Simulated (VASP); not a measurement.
# InGa3P4 (Cm) in VASP: relaxation of cell and atoms with PBE

Aim: the relaxation of cell and atoms of InGa3P4 with PBE.

Program: VASP 6.6.1. These are calculated values, not measurements. Logs are shortened: lines on timing, memory, paths and dates and some standing lists are left out, and cuts for length are marked.

### 1 The cell of the first run

The structure is monoclinic, space group Cm (No. 8). The conventional cell has a = 12.485 Å, b = 3.764 Å, c = 6.520 Å, α = 90.00°, β = 100.02°, γ = 90.00°. Ga (site symmetry m) has 4 P at 2.31 Å within 3.0 Å. Ga (site symmetry m) has 4 P at 2.31 Å within 3.0 Å. Within 3.0 Å of Ga (site symmetry m) lie 4 P at 2.31 Å. In (site symmetry m) has 4 P at 2.31 Å within 3.0 Å. Within 3.0 Å of P (site symmetry m) lie 3 Ga at 2.31 Å and 1 In at 2.31 Å. Within 3.0 Å of P (site symmetry m) lie 4 Ga at 2.31 Å. Within 3.0 Å of P (site symmetry m) lie 3 Ga at 2.31 Å and 1 In at 2.31 Å. Within 3.0 Å of P (site symmetry m) lie 2 In at 2.31 Å and 2 Ga at 2.31 Å.

### 2 Relaxation of cell and atoms, PBE

Contents of INCAR:

```
SYSTEM = InGa3P4
  ALGO = Normal
  EDIFF = 1E-6
  EDIFFG = -0.005
  ENCUT = 600
  GGA = PE
  IBRION = 2
  ISIF = 3
  ISMEAR = -1
  LASPH = .True.
  LCHARG = .False.
  LREAL = .False.
  LWAVE = .False.
  NELM = 100
  NSW = 80
  PREC = Accurate
  SIGMA = 0.02
```

Contents of KPOINTS:

```
k-points
0
Gamma
  6 6 4
  0 0 0
```

Contents of POSCAR:

```
InGa3P4
1.0
    6.2423080092     -1.8821266811      0.0000000000
    6.2423080092      1.8821266811      0.0000000000
   -1.1349650926      0.0000000000      6.4203321070
Ga In P
3 1 4
Direct
    0.0000000000      0.0000000000      0.0000000000
    0.5000000000      0.5000000000      0.5000000000
    0.2500000000      0.2500000000      0.7500000000
    0.7500000000      0.7500000000      0.2500000000
    0.5625000000      0.5625000000      0.1875000000
    0.0625000000      0.0625000000      0.6875000000
    0.8125000000      0.8125000000      0.9375000000
    0.3125000000      0.3125000000      0.4375000000
```

Potentials or basis: VASP PAW PBE potentials, release 64 (Ga_d, In_d, P).

On the command line:

```bash
> cat potpaw_PBE.64/Ga_d/POTCAR potpaw_PBE.64/In_d/POTCAR potpaw_PBE.64/P/POTCAR > POTCAR
> mpirun -np 1 vasp_std > vasp.out
```

OUTCAR:

```text
SYSTEM = InGa3P4
   EDIFF = 1E-6
   EDIFFG = -0.005
   ENCUT = 600
   GGA = PE
   IBRION = 2
   ISIF = 3
   ISMEAR = -1
   LASPH = .True.
   LREAL = .False.
   NELM = 100
   NSW = 80
   PREC = Accurate

 ion  position               nearest neighbor table
   1  0.000  0.000  0.000-   5 2.31   5 2.31   7 2.31   6 2.31
   2  0.500  0.500  0.500-   6 2.31   6 2.31   8 2.31   5 2.31
   3  0.250  0.250  0.750-   7 2.31   7 2.31   6 2.31   8 2.31
   4  0.750  0.750  0.250-   8 2.31   8 2.31   5 2.31   7 2.31
   5  0.562  0.562  0.188-   1 2.31   1 2.31   4 2.31   2 2.31
   6  0.062  0.062  0.688-   2 2.31   2 2.31   3 2.31   1 2.31
   7  0.812  0.812  0.938-   3 2.31   3 2.31   1 2.31   4 2.31
   8  0.312  0.312  0.438-   4 2.31   4 2.31   2 2.31   3 2.31

  LATTYP: Found a base centered monoclinic cell.
 ALAT       =    12.4846160184
 B/A-ratio  =     0.3015113446
 C/A-ratio  =     0.5222329679
 COS(beta)  =    -0.1740776560

  Lattice vectors:

 A1 = (   6.2423080092,  -1.8821266811,   0.0000000000)
 A2 = (   6.2423080092,   1.8821266811,   0.0000000000)
 A3 = (  -1.1349650926,   0.0000000000,   6.4203321070)

Analysis of symmetry for initial positions (statically):
=====================================================================
 Subroutine PRICEL returns:
 Original cell was already a primitive cell.

 Routine SETGRP: Setting up the symmetry group for a
 base centered monoclinic supercell.

 Subroutine GETGRP returns: Found  2 space group operations
 (whereof  2 operations were pure point group operations)
 out of a pool of  4 trial point group operations.

The static configuration has the point symmetry C_1h.

Analysis of symmetry for dynamics (positions and initial velocities):
=====================================================================
 Subroutine PRICEL returns:
 Original cell was already a primitive cell.

 Routine SETGRP: Setting up the symmetry group for a
 base centered monoclinic supercell.

 Subroutine GETGRP returns: Found  2 space group operations
 (whereof  2 operations were pure point group operations)
 out of a pool of  4 trial point group operations.

The dynamic configuration has the point symmetry C_1h.

 Subroutine INISYM returns: Found  2 space group operations
 (whereof  2 operations are pure point group operations),
 and found     1 'primitive' translations

----------------------------------------------------------------------------------------

                                     Primitive cell

  volume of cell :     150.8626

  direct lattice vectors                    reciprocal lattice vectors
     6.242308009 -1.882126681  0.000000000     0.080098579 -0.265656932  0.014159562
     6.242308009  1.882126681  0.000000000     0.080098579  0.265656932  0.014159562
    -1.134965093  0.000000000  6.420332107     0.000000000  0.000000000  0.155755183

  length of vectors
     6.519878076  6.519878076  6.519878076     0.277830670  0.277830670  0.155755183

  position of ions in fractional coordinates (direct lattice)
     0.000000000  0.000000000  0.000000000
     0.500000000  0.500000000  0.500000000
     0.250000000  0.250000000  0.750000000
     0.750000000  0.750000000  0.250000000
     0.562500000  0.562500000  0.187500000
     0.062500000  0.062500000  0.687500000
     0.812500000  0.812500000  0.937500000
     0.312500000  0.312500000  0.437500000

  ion indices of the primitive-cell ions
   primitive index   ion index
                 1           1
                 2           2
                 3           3
                 4           4
                 5           5
                 6           6
                 7           7
                 8           8

----------------------------------------------------------------------------------------

 KPOINTS: k-points

Automatic generation of k-mesh.
 Grid dimensions read from file:
 generate k-points for:    6    6    4

 Generating k-lattice:

  Cartesian coordinates                     Fractional coordinates (reciprocal lattice)
     0.013349763 -0.044276155  0.002359927     0.166666667  0.000000000  0.000000000
     0.013349763  0.044276155  0.002359927     0.000000000  0.166666667  0.000000000
     0.000000000  0.000000000  0.038938796     0.000000000  0.000000000  0.250000000

  Length of vectors
     0.046305112  0.046305112  0.038938796

  Shift w.r.t. Gamma in fractional coordinates (k-lattice)
     0.000000000  0.000000000  0.000000000

 Subroutine IBZKPT returns following result:
 ===========================================

 Found     47 irreducible k-points:

 Following reciprocal coordinates:
            Coordinates               Weight
  0.000000  0.000000  0.000000      1.000000
  0.166667  0.000000  0.000000      4.000000
  0.333333  0.000000  0.000000      4.000000
  0.500000  0.000000  0.000000      2.000000
  0.166667  0.166667  0.000000      2.000000
  0.333333  0.166667  0.000000      4.000000
[... 16 lines left out ...]
 -0.333333  0.166667  0.250000      4.000000
 -0.166667  0.166667  0.250000      4.000000
 [... further k-points ...]
   k-points           NKPTS =     47   k-points in BZ     NKDIM =     47   number of bands    NBANDS=     43
   number of dos      NEDOS =    301   number of ions     NIONS =      8
   total plane-waves  NPLWV = 157464
   dimension x,y,z NGX =    54 NGY =   54 NGZ =   54
   dimension x,y,z NGXF=   108 NGYF=  108 NGZF=  108
   ions per type =               3   1   4
   NGX,Y,Z   is equivalent  to a cutoff of  13.77, 13.77, 13.77 a.u.
   NGXF,Y,Z  is equivalent  to a cutoff of  27.54, 27.54, 27.54 a.u.
 SYSTEM =  InGa3P4
   PREC   = accura    normal or accurate (medium, high low for compatibility)
   ISTART =      0    job   : 0-new  1-cont  2-samecut
   ICHARG =      2    charge: 1-file 2-atom 10-const
   ISPIN  =      1    spin polarized calculation?
   LNONCOLLINEAR =      F non collinear calculations
   LSORBIT =      F    spin-orbit coupling
   LASPH  =      T    aspherical Exc in radial PAW
   ENCUT  =  600.0 eV  44.10 Ry    6.64 a.u.  13.02 13.02 13.02*2*pi/ulx,y,z
   NELM   =    100;   NELMIN=  2; NELMDL= -5     # of ELM steps
   EDIFF  = 0.1E-05   stopping-criterion for ELM
   LREAL  =      F    real-space projection
   EDIFFG = -.5E-02   stopping-criterion for IOM
   NSW    =     80    number of steps for IOM
   IBRION =      2    ionic relax: 0-MD 1-quasi-New 2-CG
   NFREE  =      1    steps in history (QN), initial steepest desc. (CG)
   ISIF   =      3    stress and relaxation
   ISYM   =      2    0-nonsym 1-usesym 2-fastsym
   POTIM  = 0.5000    time-step for ionic-motion
   TEBEG  =    0.0;   TEEND  =   0.0 temperature during run
   PSTRESS=    0.0 pullay stress
   NELECT =      72.0000    total number of electrons
   NUPDOWN=      -1.0000    fix difference up-down
   EMIN   =  10.00;   EMAX   =-10.00  energy-range for DOS
   EFERMI =   0.00;   METHOD = LEGACY
   ISMEAR =    -1;   SIGMA  =   0.02  broadening in eV -4-tet -1-fermi 0-gaus
   EFERMI_NEDOS =   21; number of points for ismear=-14 and -15
   IALGO  =     38    algorithm
   IMIX   =      4    mixing-type and parameters
     AMIX     =   0.40;   BMIX     =  1.00
     AMIX_MAG =   1.60;   BMIX_MAG =  1.00
  volume/ion in A,a.u.               =      18.86       127.26
  Fermi-wavevector in a.u.,A,eV,Ry     =   1.279357  2.417635 22.269402  1.636755
  Thomas-Fermi vector in A             =   2.411847
   LORBIT       =      0    0 simple, 1 ext, 2 COOP (PROOUT), +10 PAW based schemes
   GGA     = PE    functional components
   LHFCALC =     F    Hartree Fock is set to
   AEXX    =    0.0000 exact exchange contribution
   IVDW    =     0    specifies the selected vdW correction
   LEPSILON=     F    determine dielectric tensor
   LRPA    =     F    only Hartree local field effects (RPA)
 conjugate gradient relaxation of ions
 non-spin polarized calculation
  energy-cutoff  :      600.00
  volume of cell :      150.86
 maximum number of plane-waves:      5061
 NGX is ok and might be reduce to    54
   NGX = 27   NGY = 27   NGZ = 27

--------------------------------------- Ionic step        1  -------------------------------------------

 number of electron      72.0000017 magnetization

 Free energy of the ion-electron system (eV)
  ---------------------------------------------------
  ext. energy  EPLUGINS =         0.00000000
  ---------------------------------------------------
  free energy    TOTEN  =       -33.96426645 eV

  energy without entropy =      -33.96426645  energy(sigma->0) =      -33.96426645

 E-fermi :   6.7532     XC(G=0): -10.2783

 val. band max:        6.3175199527   @ k =   0.0000   0.0000   0.0000
 cond. band min:       7.6904643938   @ k =   0.5000   0.5000   0.0000
 fundamental gap:      1.3729444411
 Fermi energy:         6.7532488298

 k-point     1 :       0.0000    0.0000    0.0000
  band No.  band energies     occupation
      1      -8.7807      2.00000
      2      -8.7120      2.00000
      3      -8.6310      2.00000
      4      -8.5231      2.00000
      5      -8.5230      2.00000
      6      -8.5168      2.00000
[... 2327 lines left out ...]
  FREE ENERGIE OF THE ION-ELECTRON SYSTEM (eV)
  ---------------------------------------------------
  free  energy   TOTEN  =       -35.5658184797 eV

  energy  without entropy=      -35.5658184797  energy(sigma->0) =      -35.56581848

[... ionic steps 4 to 21 ...]

--------------------------------------- Ionic step       22  -------------------------------------------

 number of electron      71.9999994 magnetization

------------------------ aborting loop because EDIFF is reached ----------------------------------------

  FORCE on cell =-STRESS in cart. coord.  units (eV):
  Direction    XX          YY          ZZ          XY          YZ          ZX
  --------------------------------------------------------------------------------------
  -------------------------------------------------------------------------------------
  Total       -0.0068156      0.0116557     -0.0012690      0.0000000      0.0000000      0.0051687
  in kB       -0.0615412      0.1052447     -0.0114580      0.0000000      0.0000000      0.0466706
  external PRESSURE =       0.0107485 kB  Pullay stress =       0.0000000 kB
[... 69 lines left out ...]
  energy  without entropy=      -35.6225737892  energy(sigma->0) =      -35.62257379

--------------------------------------- Ionic step       24  -------------------------------------------

 number of electron      71.9999994 magnetization

 Free energy of the ion-electron system (eV)
  ---------------------------------------------------
  ext. energy  EPLUGINS =         0.00000000
  ---------------------------------------------------
  free energy    TOTEN  =       -35.62257699 eV

  energy without entropy =      -35.62257699  energy(sigma->0) =      -35.62257699

 E-fermi :   4.9850     XC(G=0):  -9.5364

 val. band max:        4.5547992197   @ k =   0.0000   0.0000   0.0000
 cond. band min:       5.5434983032   @ k =   0.0000   0.0000   0.0000
 fundamental gap:      0.9886990836
 Fermi energy:         4.9849865687

 k-point     1 :       0.0000    0.0000    0.0000
  band No.  band energies     occupation
      1     -10.1193      2.00000
      2     -10.1058      2.00000
      3     -10.0796      2.00000
      4     -10.0482      2.00000
      5     -10.0482      2.00000
      6     -10.0206      2.00000
[... 1130 lines left out ...]
  FREE ENERGIE OF THE ION-ELECTRON SYSTEM (eV)
  ---------------------------------------------------
  free  energy   TOTEN  =       -35.6225769895 eV

  energy  without entropy=      -35.6225769895  energy(sigma->0) =      -35.62257699

 reached required accuracy - stopping structural energy minimisation
```

Run time: 2.5 h. Hardware: 1 thread of Oxide Virtual Turin-like, shared host; peak memory 0.65 GiB.

What came out:

```
Free energy                           : -35.6226 eV
Relaxed volume                        : 22.18 Å³/atom
Relaxed cell                          : a = 6.879 Å, b = 6.879 Å, c = 6.890 Å, α = 99.51°, β = 99.51°, γ = 33.54°
Space group after relaxing (to 0.1 Å) : Cm (No. 8)
Energy gained by relaxing             : 207.3 meV/atom
Ionic steps                           : 24
Pressure after relaxing               : 0.0 GPa
Band gap on the k mesh                : 0.99 eV
```

Forces in eV/Å, atoms in the order of the input:
```
Ga  -0.002  0.000 -0.001
Ga  -0.001  0.000  0.000
Ga   0.000  0.000 -0.001
In   0.000  0.000  0.000
P    0.000  0.000  0.000
P    0.001  0.000  0.000
P    0.002  0.000  0.000
P    0.000  0.000  0.001
```

The path:
```tsv
step	energy change (eV)	largest force (eV/Å)	pressure (GPa)	volume (Å³)
1	0.0000	2.6348	17.90	150.86
2	-1.0660	0.2734	-6.73	201.71
3	-1.6016	0.5828	-0.67	179.76
4	-1.6016	0.6102	-0.45	179.15
5	-1.6371	0.2971	-0.05	177.83
6	-1.6499	0.2030	0.48	176.30
7	-1.6500	0.2042	0.45	176.43
8	-1.6555	0.0865	-0.15	177.85
9	-1.6555	0.0863	-0.13	177.84
10	-1.6570	0.0478	-0.05	177.56
11	-1.6572	0.0640	0.02	177.43
12	-1.6577	0.0364	-0.02	177.46
13	-1.6579	0.0243	-0.02	177.49
14	-1.6580	0.0479	-0.02	177.54
15	-1.6580	0.0337	0.00	177.51
16	-1.6582	0.0155	-0.04	177.54
17	-1.6582	0.0171	-0.03	177.54
18	-1.6583	0.0087	0.05	177.42
19	-1.6583	0.0071	0.00	177.45
20	-1.6583	0.0066	-0.01	177.44
21	-1.6583	0.0078	0.03	177.43
22	-1.6583	0.0088	0.00	177.44
23	-1.6583	0.0070	0.00	177.44
24	-1.6583	0.0021	0.03	177.42
```

Final structure:
```xyz
8
Lattice="6.5867 -1.9846 0.0040 6.5867 1.9846 0.0040 -1.1935 0.0000 6.7855" Properties=species:S:1:pos:R:3 pbc="T T T"
Ga   11.9529    0.0000    6.7565
Ga    6.0154    0.0000    3.4340
Ga    2.4039    0.0000    5.0892
In    9.5732    0.0000    1.6972
P     7.0514    0.0000    1.2520
P     0.0406    0.0000    4.6746
P     9.6177    0.0000    6.2661
P     3.6625    0.0000    3.0954
```

Caveat: the volume moved by over 15 % at a fixed basis, so the end points are rough; spin-orbit coupling is left out, which moves the levels of the heavy elements. A k mesh can miss the band edges.
